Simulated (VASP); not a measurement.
# BaZrO3 (Pm-3m) in VASP: single point with PBEsol

Aim: the single point of BaZrO3 with PBEsol.

Program: VASP 6.6.1. These are calculated values, not measurements. Logs are shortened: lines on timing, memory, paths and dates and some standing lists are left out, and cuts for length are marked.

## Step 1: The cell of the first run

It takes space group Pm-3m (No. 221, cubic). The conventional cell has a = 4.181 Å, b = 4.181 Å, c = 4.181 Å, α = 90.00°, β = 90.00°, γ = 90.00°. Ba (site symmetry m-3m) has 12 O at 2.96 Å and 8 Zr at 3.62 Å within 3.9 Å. Zr (site symmetry m-3m) has 6 O at 2.09 Å within 2.8 Å. O (site symmetry 4/mmm) has 2 Zr at 2.09 Å within 2.8 Å.

## Step 2: Single point, PBEsol

INCAR reads:

```
SYSTEM = BaZrO3
PREC = Accurate ; ENCUT = 600
EDIFF = 1E-6 ; ISMEAR = 0
SIGMA = 0.02 ; LREAL = .False.
LASPH = .True. ; NELM = 120
ALGO = Normal ; ISIF = 2
LWAVE = .False. ; LCHARG = .False.
GGA = PS ; NBANDS = 28
GGA_COMPAT = .False.
```

KPOINTS reads:

```
regular mesh
0
Gamma
  6 6 6
  0 0 0
```

POSCAR reads:

```
BaZrO3
1.0
    4.1807189598      0.0000000000      0.0000000000
    0.0000000000      4.1807189598      0.0000000000
    0.0000000000      0.0000000000      4.1807189598
Ba Zr O
1 1 3
Direct
    0.0000000000      0.0000000000      0.0000000000
    0.5000000000      0.5000000000      0.5000000000
    0.5000000000      0.5000000000      0.0000000000
    0.0000000000      0.5000000000      0.5000000000
    0.5000000000      0.0000000000      0.5000000000
```

Potentials or basis: VASP PAW PBE potentials, release 64 (Ba_sv, Zr_sv, O).

Command:

```
cat potpaw_PBE.64/Ba_sv/POTCAR potpaw_PBE.64/Zr_sv/POTCAR potpaw_PBE.64/O/POTCAR > POTCAR
mpirun -np 1 vasp_std > vasp.out
```

OUTCAR:

```text
SYSTEM = BaZrO3
   PREC = Accurate
   ENCUT = 600
   EDIFF = 1E-6
   ISMEAR = 0
   LREAL = .False.
   LASPH = .True.
   NELM = 120
   ISIF = 2
   GGA = PS

 ion  position               nearest neighbor table
   1  0.000  0.000  0.000-   3 2.96   4 2.96   5 2.96   4 2.96   5 2.96   3 2.96   4 2.96   4 2.96
                             3 2.96   5 2.96   5 2.96   3 2.96   2 3.62   2 3.62   2 3.62   2 3.62
   2  0.500  0.500  0.500-   3 2.09   4 2.09   5 2.09   3 2.09   5 2.09   4 2.09   1 3.62   1 3.62
                             1 3.62   1 3.62   1 3.62   1 3.62   1 3.62   1 3.62
   3  0.500  0.500  0.000-   2 2.09   2 2.09   1 2.96   1 2.96   1 2.96   1 2.96
   4  0.000  0.500  0.500-   2 2.09   2 2.09   1 2.96   1 2.96   1 2.96   1 2.96
   5  0.500  0.000  0.500-   2 2.09   2 2.09   1 2.96   1 2.96   1 2.96   1 2.96

  LATTYP: Found a simple cubic cell.
 ALAT       =     4.1807189598

  Lattice vectors:

 A1 = (   4.1807189598,   0.0000000000,   0.0000000000)
 A2 = (   0.0000000000,   4.1807189598,   0.0000000000)
 A3 = (   0.0000000000,   0.0000000000,   4.1807189598)

Analysis of symmetry for initial positions (statically):
=====================================================================
 Subroutine PRICEL returns:
 Original cell was already a primitive cell.

 Routine SETGRP: Setting up the symmetry group for a
 simple cubic supercell.

 Subroutine GETGRP returns: Found 48 space group operations
 (whereof 48 operations were pure point group operations)
 out of a pool of 48 trial point group operations.

The static configuration has the point symmetry O_h .

Analysis of symmetry for dynamics (positions and initial velocities):
=====================================================================
 Subroutine PRICEL returns:
 Original cell was already a primitive cell.

 Routine SETGRP: Setting up the symmetry group for a
 simple cubic supercell.

 Subroutine GETGRP returns: Found 48 space group operations
 (whereof 48 operations were pure point group operations)
 out of a pool of 48 trial point group operations.

The dynamic configuration has the point symmetry O_h .

 Subroutine INISYM returns: Found 48 space group operations
 (whereof 48 operations are pure point group operations),
 and found     1 'primitive' translations

----------------------------------------------------------------------------------------

                                     Primitive cell

  volume of cell :      73.0723
[... 91 lines left out ...]
   LREAL  =      F    real-space projection
   EDIFFG = 0.1E-04   stopping-criterion for IOM
   NSW    =      0    number of steps for IOM
   IBRION =     -1    ionic relax: 0-MD 1-quasi-New 2-CG
   NFREE  =      0    steps in history (QN), initial steepest desc. (CG)
   ISIF   =      2    stress and relaxation
   ISYM   =      2    0-nonsym 1-usesym 2-fastsym
   POTIM  = 0.5000    time-step for ionic-motion
   TEBEG  =    0.0;   TEEND  =   0.0 temperature during run
   PSTRESS=    0.0 pullay stress
   NELECT =      40.0000    total number of electrons
   NUPDOWN=      -1.0000    fix difference up-down
   EMIN   =  10.00;   EMAX   =-10.00  energy-range for DOS
   EFERMI =   0.00;   METHOD = LEGACY
   ISMEAR =     0;   SIGMA  =   0.02  broadening in eV -4-tet -1-fermi 0-gaus
   EFERMI_NEDOS =   21; number of points for ismear=-14 and -15
   IALGO  =     38    algorithm
   IMIX   =      4    mixing-type and parameters
     AMIX     =   0.40;   BMIX     =  1.00
     AMIX_MAG =   1.60;   BMIX_MAG =  1.00
  volume/ion in A,a.u.               =      14.61        98.62
  Fermi-wavevector in a.u.,A,eV,Ry     =   1.339195  2.530712 24.401281  1.793444
  Thomas-Fermi vector in A             =   2.467606
   LORBIT       =      0    0 simple, 1 ext, 2 COOP (PROOUT), +10 PAW based schemes
   GGA     = PS    functional components
   LHFCALC =     F    Hartree Fock is set to
   AEXX    =    0.0000 exact exchange contribution
   IVDW    =     0    specifies the selected vdW correction
   LEPSILON=     F    determine dielectric tensor
   LRPA    =     F    only Hartree local field effects (RPA)
 non-spin polarized calculation
 Gauss-broadening in eV      SIGMA  =   0.02
  energy-cutoff  :      600.00
  volume of cell :       73.07
 maximum number of plane-waves:      2469
 NGX is ok and might be reduce to    36
   NGX = 17   NGY = 17   NGZ = 17

 number of electron      40.0000005 magnetization

 Free energy of the ion-electron system (eV)
  ---------------------------------------------------
  ext. energy  EPLUGINS =         0.00000000
  ---------------------------------------------------
  free energy    TOTEN  =       -43.62714223 eV

  energy without entropy =      -43.62714223  energy(sigma->0) =      -43.62714223

 E-fermi :   3.9339     XC(G=0): -11.0601

 val. band max:        3.6875574035   @ k =   0.5000   0.5000   0.5000
 cond. band min:       6.8108314580   @ k =   0.0000   0.0000   0.0000
 fundamental gap:      3.1232740545
 Fermi energy:         3.9338918065

 k-point     1 :       0.0000    0.0000    0.0000
  band No.  band energies     occupation
      1     -43.1401      2.00000
      2     -21.5295      2.00000
      3     -21.3613      2.00000
      4     -21.3613      2.00000
      5     -21.3613      2.00000
      6     -12.6145      2.00000
[... 609 lines left out ...]
     27      12.9037      0.00000
     28      12.9037      0.00000

------------------------ aborting loop because EDIFF is reached ----------------------------------------

  FORCE on cell =-STRESS in cart. coord.  units (eV):
  Direction    XX          YY          ZZ          XY          YZ          ZX
  --------------------------------------------------------------------------------------
  -------------------------------------------------------------------------------------
  Total        0.4693951      0.4693951      0.4693951      0.0000000     -0.0000000     -0.0000000
  in kB       10.2919164     10.2919164     10.2919164      0.0000000     -0.0000000     -0.0000000
  external PRESSURE =      10.2919164 kB  Pullay stress =       0.0000000 kB

 VOLUME and BASIS-vectors are now :
 -----------------------------------------------------------------------------
  energy-cutoff  :      600.00
  volume of cell :       73.07
      direct lattice vectors                 reciprocal lattice vectors
     4.180718960  0.000000000  0.000000000     0.239193309  0.000000000  0.000000000
     0.000000000  4.180718960  0.000000000     0.000000000  0.239193309  0.000000000
     0.000000000  0.000000000  4.180718960     0.000000000  0.000000000  0.239193309

 POSITION                                       TOTAL-FORCE (eV/Angst)
 -----------------------------------------------------------------------------------
      0.00000      0.00000      0.00000         0.000000      0.000000      0.000000
      2.09036      2.09036      2.09036         0.000000      0.000000      0.000000
      2.09036      2.09036      0.00000         0.000000      0.000000      0.000000
      0.00000      2.09036      2.09036         0.000000      0.000000      0.000000
      2.09036      0.00000      2.09036         0.000000      0.000000      0.000000
 -----------------------------------------------------------------------------------
    total drift:                                0.000000      0.000000      0.000000

  FREE ENERGIE OF THE ION-ELECTRON SYSTEM (eV)
  ---------------------------------------------------
  free  energy   TOTEN  =       -43.6271422293 eV

  energy  without entropy=      -43.6271422293  energy(sigma->0) =      -43.62714223
```

stdout:

```text
POSCAR found type information on POSCAR BaZrO
 POSCAR found :  3 types and       5 ions
 scaLAPACK will be used
 -----------------------------------------------------------------------------
|                                                                             |
|                                                                             |
|     You enforced a specific xc type in the INCAR file but a different       |
|     I HOPE YOU KNOW WHAT YOU ARE DOING!                                     |
|                                                                             |
 -----------------------------------------------------------------------------

 LDA part: xc-table for (Slater+PW92), standard interpolation
 POSCAR, INCAR and KPOINTS ok, starting setup
 FFT: planning ... GRIDC
 FFT: planning ... GRID_SOFT
 FFT: planning ... GRID
 WAVECAR not read
 entering main loop
```

Run time: 48 s. Hardware: 1 thread of Intel Xeon Platinum 8259CL at 2.50GHz (Skylake/Cascade Lake), shared host; peak memory 0.23 GiB.

Results:

```yaml
Free_energy: -43.6271 eV
Pressure: 1.0 GPa
Band_gap_on_the_k_mesh: 3.12 eV (least direct gap 3.34 eV)
```

Caveat: the PAW data sets were made with another functional, which shifts forces and pressure a little; spin-orbit coupling is left out, which moves the levels of the heavy elements. A k mesh can miss the band edges.
